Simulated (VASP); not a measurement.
Runs of VASP 6.6.1 on Li. The structure is that of space group Im-3m (No. 229), or close to it. The cells are those of the table. 

```csv
task,cell,gap on the mesh (eV),pressure (GPa)
relaxation of cell and atoms,"relaxed to 15 GPa from a = 3.039 Å, angles 109.5°, 1 atom",none,15.0
relaxation of cell and atoms,"relaxed to 30 GPa from a = 3.039 Å, angles 109.5°, 1 atom",none,30.1
single point,"a = 2.257 Å, angles 109.5°, 1 atom",none,(a)
relaxation of cell and atoms,"relaxed from a = 3.039 Å, angles 109.5°, 1 atom",none,0.0
relaxation of cell and atoms,"relaxed to 45 GPa from a = 3.039 Å, angles 109.5°, 1 atom",none,45.0
single point,"a = 2.974 Å, angles 109.5°, 1 atom",none,-0.1
```

Alike in all rows: level PBEsol; potentials or basis VASP PAW PBE potentials, release 64 (Li_sv); no spin polarisation; k mesh 10 × 10 × 10; cutoff (eV) 750; smearing fermi-dirac 0.05 eV.

Task: Estimate the missing entries.

Result: (a) 44.3.

Caveats: the PAW data sets were made with another functional, which shifts forces and pressure a little; the cell is relaxed towards a set pressure, so the run minimises the enthalpy, not the energy (at least some runs); the cell stands under pressure (at least some runs).

A gap of «none» marks levels without a gap at the run's occupations.

Wall times: PBEsol single point (2 runs), 3.5 to 7.1 s each; PBEsol cell relaxation (4 runs), 14 to 61 s each. They ran on one MPI rank of Intel Xeon (Emerald Rapids) or Intel Xeon 8481C. Launch command: `mpirun -np 1 vasp_std > vasp.out`. The times give a sense of scale, and aren't a controlled comparison. The hosts were shared, so the times are rough.
